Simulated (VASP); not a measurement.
Runs of VASP 6.6.1 on Cu. The structure is that of space group Fm-3m (No. 225), or close to it. The cells are those of the table. 

```tsv
task	level	cell	cutoff (eV)	gap on the mesh (eV)	pressure (GPa)	relaxed volume (Å³/atom)
relaxation of cell and atoms	r2SCAN+D4	relaxed from a = 2.556 Å, angles 60.0°, 1 atom	660	none	0.1	11.29
single point	r2SCAN+D4	a = 2.516 Å, angles 60.0°, 1 atom	660	none	(a)	-
relaxation of cell and atoms	RPBE	relaxed from a = 2.556 Å, angles 60.0°, 1 atom	600	none	0.0	12.44
single point	PBE	a = 2.565 Å, angles 60.0°, 1 atom	600	none	0.6	-
```

Alike in all rows: potentials or basis VASP PAW PBE potentials, release 64 (Cu); no spin polarisation; k mesh 15 × 15 × 15; smearing gaussian 0.1 eV.

Fill in the values left out.

(a) 0.4.

Caveats: the PAW data sets were made with another functional, which shifts forces and pressure a little (at least some runs).

A gap of «none» marks levels without a gap at the run's occupations.

Wall-clock times: PBE single point, 17 s; RPBE cell relaxation, 55 s; r2SCAN+D4 single point, 69 s; r2SCAN+D4 cell relaxation, 5 min. They ran on one MPI rank of Intel Xeon (Emerald Rapids) or Intel Xeon 8481C. This isn't a like-for-like benchmark. The hosts were shared with other jobs, which can slow a run.
